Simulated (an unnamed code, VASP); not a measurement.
## Two plane-wave programs on Au

```
CELL_PARAMETERS angstrom
3.98242 0.00000 0.00000
0.00000 3.98242 0.00000
0.00000 0.00000 3.98242
ATOMIC_POSITIONS crystal
Au 0.00000 0.50000 0.50000
Au 0.50000 0.00000 0.50000
Au 0.50000 0.50000 0.00000
```

Alike in both runs: functional PBE; k mesh 10 × 10 × 10; occupations gaussian, width 0.1 eV; no spin polarisation.

The unnamed code relaxed the structure, and its values are those at the end. VASP's run is a single point on that final structure, the one shown.

|  | VASP | unnamed code |
| --- | --- | --- |
| version | VASP 6.6.1 | unnamed code |
| potentials or method | VASP PAW PBE potentials, release 64 (Au) | scalar-relativistic, plane waves, PAW |
| plane-wave cutoff (eV) | 500 | 420 |
| valence electrons in the cell | 33 | 57 |

|  | VASP | unnamed code | unnamed code less VASP |
| --- | --- | --- | --- |
| gap on the k mesh at the Fermi level (eV) | none | none | - |
| pressure (GPa) | -0.2 | 0.0 | +0.18 |

A gap of «none» marks a metal or a gap that the smearing closes. VASP's potentials hold 33 valence electrons a cell and the unnamed code's 57, so a difference there can come from the potentials and not from the codes.

Spin-orbit coupling is off throughout.

How long it took:

- unnamed code: 8.6 s of wall time on 2 threads of an Intel Xeon Platinum 8488C (Sapphire Rapids), started by `dft run input.yaml --threads 2 --pin off --max-ram 5120MiB --backend cpu --events-out ev --progress --plain --runs-dir out`.

Each run was timed once on a shared host, so it is rough. The unnamed code's time covers its whole relaxation, of 4 steps. The unnamed code was a development build. These times show the scale of the cost.
